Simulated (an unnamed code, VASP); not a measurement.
## Two plane-wave programs on InP

```xyz
2
Lattice="0.0000 2.9134 2.9134 2.9134 0.0000 2.9134 2.9134 2.9134 0.0000" Properties=species:S:1:pos:R:3 pbc="T T T"
In    0.0000    0.0000    0.0000
P     1.4567    1.4567    1.4567
```

Alike in both runs: functional LDA; k mesh 8 × 8 × 8; occupations gaussian, width 0.02 eV; no spin polarisation.

The unnamed code relaxed the structure, and its values are those at the end. VASP's run is a single point on that final structure, the one shown.

|  | VASP | unnamed code |
| --- | --- | --- |
| version | VASP 6.6.1 | unnamed code |
| potentials or method | VASP PAW LDA potentials, release 64 (In_d, P), cutoff 520 eV | plane-wave PAW, scalar-relativistic |
| valence electrons in the cell | 18 | 18 |

VASP gave:

| Quantity | Value |
| --- | --- |
| gap on the k mesh at the Fermi level (eV) | 0.61 |
| pressure (GPa) | 0.0 |

Problem. Which values does the unnamed code return?

Solution. gap on the k mesh at the Fermi level (eV): 0.57; pressure (GPa): 0.0.

LDA's correlation is that of Perdew and Zunger in VASP and of Perdew and Wang (1992) in the unnamed code.

Time and hardware:

|  | unnamed code | VASP |
| --- | --- | --- |
| wall time | 3.6 s | not given |
| run on | 4 threads | 1 core |
| processor | Intel Xeon at 2.3 GHz | AMD EPYC 7R13 |
| launch command | `dft run input.yaml --threads 4 --pin off --max-ram 7168MiB --backend cpu --events-out ev --progress --plain --runs-dir out` | `mpirun -np 1 vasp_std > vasp.out` |

Each run was timed once on a shared host, so it is rough. The unnamed code's time covers its whole relaxation, of 4 steps. The unnamed code was a development build.
